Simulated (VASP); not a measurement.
ZnIF, a slab with vacuum:

```
Zn F I
1.0
     3.61721    0.00000    0.00000
    -1.80860    3.13259    0.00000
     0.00000    0.00000   29.23908
Zn F I
1 1 1
Direct
  0.33333 0.66667 0.31771
  0.66667 0.33333 0.35157
  0.66667 0.33333 0.25415
```

Base run:

```yaml
Program: VASP 6.6.1
Functional: r2SCAN0
Potentials_or_basis: VASP PAW PBE potentials, release 64 (Zn, F, I)
Cutoff: 520 eV
k_mesh: 6 × 6 × 1
Occupations: gaussian, width 0.01 eV
Spin: no spin polarisation
```

Its results: band gap on the k mesh 2.09 eV; largest force 0.100 eV/Å.

**Question.** The run is repeated on the same cell with these changes: functional from r2SCAN0 to HSE06. What comes out?

**Answer.** Band gap on the k mesh 1.17 eV; largest force 0.021 eV/Å.

Caveats: the PAW data sets were made with another functional, which shifts forces and pressure a little; spin-orbit coupling is left out, which moves the levels of the heavy elements.

Wall times with 3 atoms in the input: HSE06 single point, 35 min on one MPI rank of Intel Xeon Platinum 8375C (Ice Lake); r2SCAN0 single point, 76 min on one MPI rank of Intel Xeon 8259CL. This isn't a like-for-like benchmark. The hosts were shared with other jobs, which can slow a run.
